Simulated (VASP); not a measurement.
# Nd3Si2I (P-3m1) in VASP: further runs, part 2 of 2

VASP 6.6.1. Earlier steps stand in the parts before.

### Step 3. Relaxation of shape and atoms at fixed volume, PBE (29.24 Å³/atom)

This run uses another cell than the first one, of 29.24 Å³/atom.

INCAR reads:

```
PREC = Accurate
ENCUT = 500
EDIFF = 1E-7
ISMEAR = 0
SIGMA = 0.1
LREAL = False
LASPH = True
NELM = 200
ALGO = Normal
ISIF = 4
LWAVE = False
LCHARG = False
GGA = PE
IBRION = 2
NSW = 50
EDIFFG = -0.01
GGA_COMPAT = False
NELMIN = 4
LMAXMIX = 6
```

KPOINTS reads:

```
regular mesh
0
Gamma
  12 12 4
```

POSCAR reads:

```
Nd3Si2I
1.0
    4.2684786275      0.0000000000      0.0000000000
   -2.1342393138      3.6966109269      0.0000000000
    0.0000000000      0.0000000000     11.1190602403
Nd Si I
3 2 1
Direct
    0.3333333333      0.6666666667      0.2089216187
    0.0000000000      0.0000000000      0.5000000000
    0.6666666667      0.3333333333      0.7910783813
    0.3333333333      0.6666666667      0.6579451084
    0.6666666667      0.3333333333      0.3420548916
    0.0000000000      0.0000000000      0.0000000000
```

Potentials or basis: VASP PAW PBE potentials, release 64 (Nd_3, Si, I), 4f in core.

The run is started by

```console
> cat potpaw_PBE.64/Nd_3/POTCAR potpaw_PBE.64/Si/POTCAR potpaw_PBE.64/I/POTCAR > POTCAR
> mpirun -np 1 vasp_std > vasp.out
```

OUTCAR:

```text
PREC = Accurate
   ENCUT = 500
   EDIFF = 1E-7
   ISMEAR = 0
   LREAL = False
   LASPH = True
   NELM = 200
   ISIF = 4
   GGA = PE
   IBRION = 2
   NSW = 50
   EDIFFG = -0.01
   NELMIN = 4

 ion  position               nearest neighbor table
   1  0.333  0.667  0.209-   5 2.87   5 2.87   5 2.87   6 3.39   6 3.39   6 3.39
   2  0.000  0.000  0.500-   4 3.03   5 3.03   5 3.03   4 3.03   5 3.03   4 3.03
   3  0.667  0.333  0.791-   4 2.87   4 2.87   4 2.87   6 3.39   6 3.39   6 3.39
   4  0.333  0.667  0.658-   3 2.87   3 2.87   3 2.87   2 3.03   2 3.03   2 3.03
   5  0.667  0.333  0.342-   1 2.87   1 2.87   1 2.87   2 3.03   2 3.03   2 3.03
   6  0.000  0.000  0.000-   1 3.39   3 3.39   3 3.39   1 3.39   3 3.39   1 3.39

  LATTYP: Found a hexagonal cell.
 ALAT       =     4.2684786275
 C/A-ratio  =     2.6049234893

  Lattice vectors:

 A1 = (   4.2684786275,   0.0000000000,   0.0000000000)
 A2 = (  -2.1342393138,   3.6966109269,   0.0000000000)
 A3 = (   0.0000000000,   0.0000000000,  11.1190602403)

Analysis of symmetry for initial positions (statically):
=====================================================================
 Subroutine PRICEL returns:
 Original cell was already a primitive cell.

 Routine SETGRP: Setting up the symmetry group for a
 hexagonal supercell.

 Subroutine GETGRP returns: Found 12 space group operations
 (whereof 12 operations were pure point group operations)
 out of a pool of 24 trial point group operations.

The static configuration has the point symmetry D_3d.

Analysis of symmetry for dynamics (positions and initial velocities):
=====================================================================
 Subroutine PRICEL returns:
 Original cell was already a primitive cell.

 Routine SETGRP: Setting up the symmetry group for a
 hexagonal supercell.

 Subroutine GETGRP returns: Found 12 space group operations
 (whereof 12 operations were pure point group operations)
 out of a pool of 24 trial point group operations.

[... 136 lines left out ...]
   IVDW    =     0    specifies the selected vdW correction
   LEPSILON=     F    determine dielectric tensor
   LRPA    =     F    only Hartree local field effects (RPA)
 conjugate gradient relaxation of ions
 non-spin polarized calculation
 Gauss-broadening in eV      SIGMA  =   0.10
  energy-cutoff  :      500.00
  volume of cell :      175.45
 maximum number of plane-waves:      4488
   NGX = 15   NGY = 15   NGZ = 41

--------------------------------------- Ionic step        1  -------------------------------------------

 number of electron      48.0000001 magnetization

 Free energy of the ion-electron system (eV)
  ---------------------------------------------------
  ext. energy  EPLUGINS =         0.00000000
  ---------------------------------------------------
  free energy    TOTEN  =       -31.36183140 eV

  energy without entropy =      -31.35312217  energy(sigma->0) =      -31.35747679

------------------------ aborting loop because EDIFF is reached ----------------------------------------

  FORCE on cell =-STRESS in cart. coord.  units (eV):
  Direction    XX          YY          ZZ          XY          YZ          ZX
  --------------------------------------------------------------------------------------
  -------------------------------------------------------------------------------------
  Total        2.0787721      2.0787721      2.1201397     -0.0000000      0.0000000      0.0000000
  in kB       18.9833352     18.9833352     19.3611046     -0.0000000      0.0000000      0.0000000
  external PRESSURE =      19.1092584 kB  Pullay stress =       0.0000000 kB
[... 227 lines left out ...]
--------------------------------------- Ionic step        7  -------------------------------------------

 number of electron      48.0000001 magnetization

 Free energy of the ion-electron system (eV)
  ---------------------------------------------------
  ext. energy  EPLUGINS =         0.00000000
  ---------------------------------------------------
  free energy    TOTEN  =       -31.36808151 eV

  energy without entropy =      -31.35953577  energy(sigma->0) =      -31.36380864

 E-fermi :   4.4460     XC(G=0):  -9.5827

 val. band max:        4.4442085788   @ k =   0.0000   0.1667   0.2500
 cond. band min:       4.4717955614   @ k =   0.0000   0.0833   0.2500
 fundamental gap:      0.0275869826
 Fermi energy:         4.4460498007

 k-point     1 :       0.0000    0.0000    0.0000
  band No.  band energies     occupation
      1     -33.3762      2.00000
      2     -33.3753      2.00000
      3     -32.4916      2.00000
      4     -14.7263      2.00000
      5     -14.6645      2.00000
      6     -14.4270      2.00000
[... 733 lines left out ...]
     27       6.0782      0.00000
     28       6.1090      0.00000

 [... further k-points ...]

------------------------ aborting loop because EDIFF is reached ----------------------------------------

  FORCE on cell =-STRESS in cart. coord.  units (eV):
  Direction    XX          YY          ZZ          XY          YZ          ZX
  --------------------------------------------------------------------------------------
  -------------------------------------------------------------------------------------
  Total        1.6878393      1.6878393      1.7192461     -0.0000000     -0.0000000     -0.0000000
  in kB       15.4133398     15.4133398     15.7001458     -0.0000000     -0.0000000     -0.0000000
  external PRESSURE =      15.5089418 kB  Pullay stress =       0.0000000 kB
[... 21 lines left out ...]
  FREE ENERGIE OF THE ION-ELECTRON SYSTEM (eV)
  ---------------------------------------------------
  free  energy   TOTEN  =       -31.3680815051 eV

  energy  without entropy=      -31.3595357698  energy(sigma->0) =      -31.36380864

 reached required accuracy - stopping structural energy minimisation
```

OSZICAR:

```text
N       E                     dE             d eps       ncg     rms          rms(c)
DAV:   1     0.356955455051E+03    0.35696E+03   -0.21087E+04  3864   0.148E+03
DAV:   2    -0.860556085814E+01   -0.36556E+03   -0.35832E+03  4648   0.354E+02
DAV:   3    -0.324412952915E+02   -0.23836E+02   -0.23193E+02  5996   0.715E+01
[... 64 lines left out ...]
DAV:   3    -0.313680836061E+02    0.16035E-04   -0.81119E-05  5700   0.386E-02    0.920E-03
DAV:   4    -0.313680813915E+02    0.22145E-05   -0.89059E-06  4752   0.137E-02    0.430E-03
DAV:   5    -0.313680812754E+02    0.11611E-06   -0.19013E-06  5760   0.662E-03    0.140E-03
DAV:   6    -0.313680814246E+02   -0.14922E-06   -0.90932E-08  2784   0.159E-03    0.608E-04
DAV:   7    -0.313680815051E+02   -0.80452E-07   -0.32967E-08  2448   0.100E-03
   7 F= -.31368082E+02 E0= -.31363809E+02  d E =-.105339E-02
```

CONTCAR:

```text
Nd3Si2I
   1.00000000000000
     4.2741765558722769   -0.0000000000074849    0.0000000000000000
    -2.1370882779926870    3.7015454776163188   -0.0000000000000000
     0.0000000000000001   -0.0000000000000000   11.0894342395536416
  Nd              Si              I
     3     2     1
Direct
     0.3333333332999970    0.6666666667000030    0.2060935371917392
     0.0000000000000000    0.0000000000000000    0.5000000000000000
     0.6666666667000030    0.3333333332999970    0.7939064628082608
     0.3333333332999970    0.6666666667000030    0.6583360942792953
     0.6666666667000030    0.3333333332999970    0.3416639057207048
     0.0000000000000000    0.0000000000000000    1.0000000000000000

  0.00000000E+00  0.00000000E+00  0.00000000E+00
  0.00000000E+00  0.00000000E+00  0.00000000E+00
  0.00000000E+00  0.00000000E+00  0.00000000E+00
  0.00000000E+00  0.00000000E+00  0.00000000E+00
  0.00000000E+00  0.00000000E+00  0.00000000E+00
  0.00000000E+00  0.00000000E+00  0.00000000E+00
```

Run time: 9.1 min. Hardware: 1 thread of Intel Xeon 6975P-C (Granite Rapids), shared host; peak memory 0.5 GiB.

Results:

```yaml
Free_energy: -31.3681 eV
Energy_gained_by_relaxing: 1.0 meV/atom
Ionic_steps: 7
Pressure_after_relaxing: 1.6 GPa
Band_gap_on_the_k_mesh: zero (bands 24 and 25 overlap by 0.25 eV)
```

Forces in eV/Å, atoms in the order of the input:
```
Nd   0.000  0.000 -0.002
Nd   0.000  0.000  0.000
Nd   0.000  0.000  0.002
Si   0.000  0.000  0.002
Si   0.000  0.000 -0.002
I    0.000  0.000  0.000
```

The path:
```
step  energy change (eV)  largest force (eV/Å)  pressure (GPa)  volume (Å³)
   1              0.0000                0.2140            1.91       175.45
   2             -0.0039                0.1193            1.76       175.45
   3             -0.0052                0.0564            1.60       175.45
   4             -0.0052                0.0525            1.61       175.45
   5             -0.0056                0.0418            1.59       175.45
   6             -0.0062                0.0103            1.56       175.45
   7             -0.0063                0.0023            1.55       175.45
```

Final structure:
```xyz
6
Lattice="4.2742 0.0000 0.0000 -2.1371 3.7015 0.0000 0.0000 0.0000 11.0894" Properties=species:S:1:pos:R:3 pbc="T T T"
Nd    0.0000    2.4677    2.2855
Nd    0.0000    0.0000    5.5447
Nd    2.1371    1.2338    8.8040
Si    0.0000    2.4677    7.3006
Si    2.1371    1.2338    3.7889
I     0.0000    0.0000   11.0894
```

Caveat: spin-orbit coupling is left out, which moves the levels of the heavy elements; the 4f electrons are frozen in the core, so they carry no moment and show no levels; the run has no spin polarisation. Spin polarisation is off, so any magnetic state and its effect on volume and gap are missing.

### Step 4. Relaxation of cell and atoms, PBE

This run uses another cell than the first one, of 23.87 Å³/atom.

INCAR reads:

```
PREC = Accurate
ENCUT = 500
EDIFF = 1E-7
ISMEAR = 0
SIGMA = 0.15
LREAL = F
LASPH = T
NELM = 200
ALGO = Normal
ISIF = 3
LWAVE = F
LCHARG = F
GGA = PE
IBRION = 2
NSW = 36
EDIFFG = -0.08
GGA_COMPAT = F
NELMIN = 4
LMAXMIX = 6
```

KPOINTS reads:

```
regular mesh
0
Gamma
  3 3 2
```

POSCAR reads:

```
Nd3Si2I
1.0
    5.0926346000      0.0000000000      0.0000000000
   -2.5463173000      4.4103509300      0.0000000000
    0.0000000000      0.0000000000      6.3772634000
Nd Si I
3 2 1
Direct
    0.3333333300      0.6666666700      0.7237790200
    0.6666666700      0.3333333300      0.2762209800
    0.0000000000      0.0000000000      0.0000000000
    0.3333333300      0.6666666700      0.2191410100
    0.6666666700      0.3333333300      0.7808589900
    0.0000000000      0.0000000000      0.5000000000
```

The run is started by

```console
> cat potpaw_PBE.64/Nd_3/POTCAR potpaw_PBE.64/Si/POTCAR potpaw_PBE.64/I/POTCAR > POTCAR
> mpirun -np 1 vasp_std > vasp.out
```

Run time: 2.3 min. Hardware: 1 thread of Intel Xeon 6975P-C (Granite Rapids), shared host; peak memory 0.28 GiB.

Results (log left out):

```yaml
Free_energy: -29.4679 eV
Relaxed_volume: 26.92 Å³/atom
Relaxed_cell: a = 5.508 Å, b = 5.508 Å, c = 6.148 Å, α = 90.00°, β = 90.00°, γ = 120.00°
Space_group_after_relaxing_to_0.1_Å: P-3m1 (No. 164)
Energy_gained_by_relaxing: 135.6 meV/atom
Ionic_steps: 11
Pressure_after_relaxing: -0.2 GPa
Largest_force_after_relaxing: 0.076 eV/Å
Band_gap_on_the_k_mesh: zero (bands 24 and 25 overlap by 0.06 eV)
```

Forces on the atoms (eV/Å):
```
Nd   0.000  0.000 -0.076
Nd   0.000  0.000  0.076
Nd   0.000  0.000  0.000
Si   0.000  0.000 -0.045
Si   0.000  0.000  0.045
I    0.000  0.000  0.000
```

Stress tensor (GPa, compression positive):
```
-0.23  0.00  0.00
 0.00 -0.23  0.00
 0.00  0.00 -0.15
```

Step by step:
```csv
step,energy change (eV),largest force (eV/Å),pressure (GPa),volume (Å³)
1,0.0000,0.9131,9.13,143.24
2,-0.5205,0.3991,-3.57,173.21
3,-0.6117,0.5129,-0.76,163.73
4,-0.7105,0.3258,-0.52,162.46
5,-0.7387,0.3299,1.51,158.14
6,-0.7982,0.1260,0.09,160.59
7,-0.8043,0.1750,0.46,159.83
8,-0.8047,0.1643,0.38,159.98
9,-0.8092,0.1262,-0.24,161.69
10,-0.8093,0.1227,-0.29,161.85
11,-0.8137,0.0755,-0.20,161.53
```

Final structure:
```cif
data_structure
_symmetry_space_group_name_H-M 'P 1'
_symmetry_Int_Tables_number 1
_cell_length_a 5.5078
_cell_length_b 5.5078
_cell_length_c 6.1485
_cell_angle_alpha 90.000
_cell_angle_beta 90.000
_cell_angle_gamma 120.000
_cell_volume 161.53
loop_
_atom_site_label
_atom_site_type_symbol
_atom_site_fract_x
_atom_site_fract_y
_atom_site_fract_z
_atom_site_occupancy
Nd1 Nd 0.33333 0.66667 0.71255 1
Nd2 Nd 0.66667 0.33333 0.28745 1
Nd3 Nd 0.00000 0.00000 0.00000 1
Si1 Si 0.33333 0.66667 0.20105 1
Si2 Si 0.66667 0.33333 0.79895 1
I1 I 0.00000 0.00000 0.50000 1
```

Levels at points of the mesh, in eV from the Fermi level:
| k point | band 20 | band 21 | band 22 | band 23 | band 24 | band 25 | band 26 | band 27 | band 28 |
| --- | --- | --- | --- | --- | --- | --- | --- | --- | --- |
| (0.00, 0.00, 0.00) | -2.52 | -1.13 | -0.89 | -0.89 | 0.06 | 0.06 | 1.03 | 1.09 | 1.31 |
| (0.00, 0.00, 0.50) | -1.84 | -1.84 | -1.65 | -1.65 | -1.42 | 0.72 | 0.72 | 1.77 | 1.77 |

Caveat: the k points lie up to 0.51 Å⁻¹ apart in the final cell; spin-orbit coupling is left out, which moves the levels of the heavy elements; the 4f electrons are frozen in the core, so they carry no moment and show no levels; the run has no spin polarisation; the relaxation stopped at a loose force limit of 0.08 eV/Å, so its end isn't a converged minimum.

### Step 5. Summary

| task | cell | k mesh | smearing | gap on the mesh (eV) | pressure (GPa) | largest force (eV/Å) |
| --- | --- | --- | --- | --- | --- | --- |
| single point | a = 5.346, b = 5.346, c = 6.452 Å, angles 90.0, 90.0, 120.0°, 6 atoms, atomic positions A | 3 × 3 × 2 | gaussian 0.15 eV | none | 0.2 | 0.05 |
| relaxation of shape and atoms at fixed volume | relaxed from a = 4.268, b = 4.268, c = 11.119 Å, angles 90.0, 90.0, 120.0°, 6 atoms, atomic positions B | 12 × 12 × 4 | gaussian 0.1 eV | none | 1.6 | - |
| relaxation of cell and atoms | relaxed from a = 5.093, b = 5.093, c = 6.377 Å, angles 90.0, 90.0, 120.0°, 6 atoms, atomic positions C | 3 × 3 × 2 | gaussian 0.15 eV | none | -0.2 | 0.08 |

Alike in all rows: level PBE; potentials or basis VASP PAW PBE potentials, release 64 (Nd_3, Si, I), 4f in core; no spin polarisation; cutoff (eV) 500.

Caveats: some runs use coarse meshes; spin-orbit coupling is left out, which moves the levels of the heavy elements; the 4f electrons are frozen in the core, so they carry no moment and show no levels; the run has no spin polarisation; the relaxation stopped at a loose force limit of 0.08 eV/Å, so its end isn't a converged minimum (at least some runs).

Total energies depend on the potentials used, so only differences within one code and one set of settings carry meaning.
